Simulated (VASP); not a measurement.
Here is a VASP 6.6.1 calculation.

INCAR

```
PREC     = Accurate       # precision mode
ENCUT    = 690            # plane-wave cutoff, eV
EDIFF    = 1E-6           # SCF threshold, eV
ISMEAR   = 0              # smearing method
SIGMA    = 0.05           # smearing width, eV
LREAL    = False          # projectors in reciprocal space
LASPH    = True           # aspherical terms in the spheres
NELM     = 300            # most SCF steps
ALGO     = All            # electronic algorithm
ISIF     = 2              # what is computed and relaxed
LWAVE    = False          # write WAVECAR
LCHARG   = True           # write CHGCAR
ISPIN    = 2              # spin polarisation
MAGMOM   = 7.8 0          # initial moments
LORBIT   = 11             # projections on sites
LMAXMIX  = 6              # l up to which the mixer works
LDAU     = True           # DFT+U
LDAUTYPE = 2            
LDAUL    = 3 -1           # shell
LDAUU    = 6 0            # U, eV
LDAUJ    = 0 0          
LDAUPRINT= 1            
GGA      = PE             # functional
LVHAR    = True         
NBANDS   = 24             # bands
GGA_COMPAT= False        
ISEARCH  = 1            
KPAR     = 4
```

The input KPOINTS:

```
regular mesh
0
Gamma
  6 6 6
```

Contents of POSCAR:

```
GdRe
1.0
    3.4753604083      0.0000000000      0.0000000000
    0.0000000000      3.4753604083      0.0000000000
    0.0000000000      0.0000000000      3.4753604083
Gd Re
1 1
Direct
    0.0000000000      0.0000000000      0.0000000000
    0.5000000000      0.5000000000      0.5000000000
```

Potentials or basis: VASP PAW PBE potentials, release 64 (Gd, Re).

Run with:

```console
$ cat potpaw_PBE.64/Gd/POTCAR potpaw_PBE.64/Re/POTCAR > POTCAR
$ mpirun -np 4 vasp_std > vasp.out
```

(1) What does it give for the site moments?

(2) Estimate the pressure.

(3) Estimate the net moment.

Results:

(1) Gd +6.90; Re -0.60 μB.

(2) 0.7 GPa.

(3) 6.51 μB per cell.

Cost: the PBE+U single point behind this (2 atoms in its input) took 1.9 min (wall time) on 4 MPI ranks of AMD EPYC 7R13 (Zen 3). The host was shared with other jobs, which can slow a run.
